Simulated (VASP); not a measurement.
Set up this calculation in VASP 6.6.1, as the native input.

* Task: single point
* Functional: PBEsol
* Dispersion: D3(BJ)
* Potentials or basis: VASP PAW PBE potentials, release 64 (Zr_sv, S, Mo_sv, Se)
* Cutoff: 400 eV
* k mesh: 12 × 12 × 1
* Occupations: methfessel-paxton, width 0.1 eV
* Spin: no spin polarisation
* Dipole correction: yes
* Further INCAR settings: ALGO = Normal; EDIFF = 1e-06; NBANDS = 40; NELMDL = -8

The structure of Zr3MoSeS (an interface model) lies in POSCAR:

```
Zr3MoSeS
1.0
    1.5697548269      2.7188951156      0.0000000000
   -3.1395096538      0.0000000000      0.0000000000
    0.0000000000      0.0000000000     25.1291205147
Zr S Mo Se
3 1 1 1
Direct
    0.3333333333      0.6666666667      0.2785612810
    0.6666666667      0.3333333333      0.3760040805
    0.3333333333      0.6666666667      0.4787462953
    0.3333333333      0.6666666667      0.5819952944
    1.0000000000      0.0000000000      0.6448306981
    0.3333333333      0.6666666667      0.7132167207
```

These files were run (other wordings do the same):

INCAR

```
SYSTEM = Zr3MoSeS
ALGO = Normal
DIPOL = 0.5 0.5 0.512
EDIFF = 1E-6
ENCUT = 400
GGA = PS
GGA_COMPAT = .FALSE.
IDIPOL = 3
ISIF = 2
ISMEAR = 1
IVDW = 12
LASPH = .TRUE.
LCHARG = .FALSE.
LDIPOL = .TRUE.
LREAL = .FALSE.
LWAVE = .FALSE.
NBANDS = 40
NELM = 120
NELMDL = -8
PREC = Accurate
SIGMA = 0.1
```

KPOINTS

```
k-points
0
G
  12 12 1
  0 0 0
```

Potentials or basis: VASP PAW PBE potentials, release 64 (Zr_sv, S, Mo_sv, Se).

Launch:

```bash
$ cat potpaw_PBE.64/Zr_sv/POTCAR potpaw_PBE.64/S/POTCAR potpaw_PBE.64/Mo_sv/POTCAR potpaw_PBE.64/Se/POTCAR > POTCAR
$ mpirun -np 1 vasp_std > vasp.out
```

It gave:

```
Largest force              : 0.040 eV/Å
Band gap on the k mesh     : zero (bands 31 and 32 overlap by 1.25 eV)
Dispersion energy per atom : -0.425 eV
```

Caveat: the PAW data sets were made with another functional, which shifts forces and pressure a little.

It took 6.2 min on 1 thread of Intel Xeon 8481C (shared host), peak memory 0.33 GiB.
